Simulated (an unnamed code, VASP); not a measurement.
Two plane-wave programs on CaB

```xyz
2
Lattice="3.4631 0.0000 0.0000 0.0000 3.4631 0.0000 0.0000 0.0000 3.4631" Properties=species:S:1:pos:R:3 pbc="T T T"
Ca    0.0000    0.0000    0.0000
B     1.7316    1.7316    1.7316
```

Alike in both runs: task relaxation of cell and atoms; functional PBE; k mesh 12 × 12 × 12; occupations gaussian, width 0.1 eV; no spin polarisation.

|  | VASP | unnamed code |
| --- | --- | --- |
| version | VASP 6.6.1 | unnamed code |
| potentials or method | VASP PAW PBE potentials, release 64 (Ca_sv, B), cutoff 600 eV | scalar-relativistic, plane waves, PAW |
| valence electrons in the cell | 13 | 13 |

The unnamed code gave:

| Quantity | Value |
| --- | --- |
| gap on the k mesh at the Fermi level, each at its own relaxed structure (eV) | none |
| relaxed volume (Å³/atom) | 17.39 |
| relaxed cell length with the largest relative difference (Å) | 3.264 |

**Question.** Which values does VASP return?

**Answer.** gap on the k mesh at the Fermi level, each at its own relaxed structure (eV): none; relaxed volume (Å³/atom): 17.41; relaxed cell length with the largest relative difference (Å): 3.266.

A gap of «none» marks a metal or a gap that the smearing closes.

Noted on VASP's run: the volume moved by over 15 %.
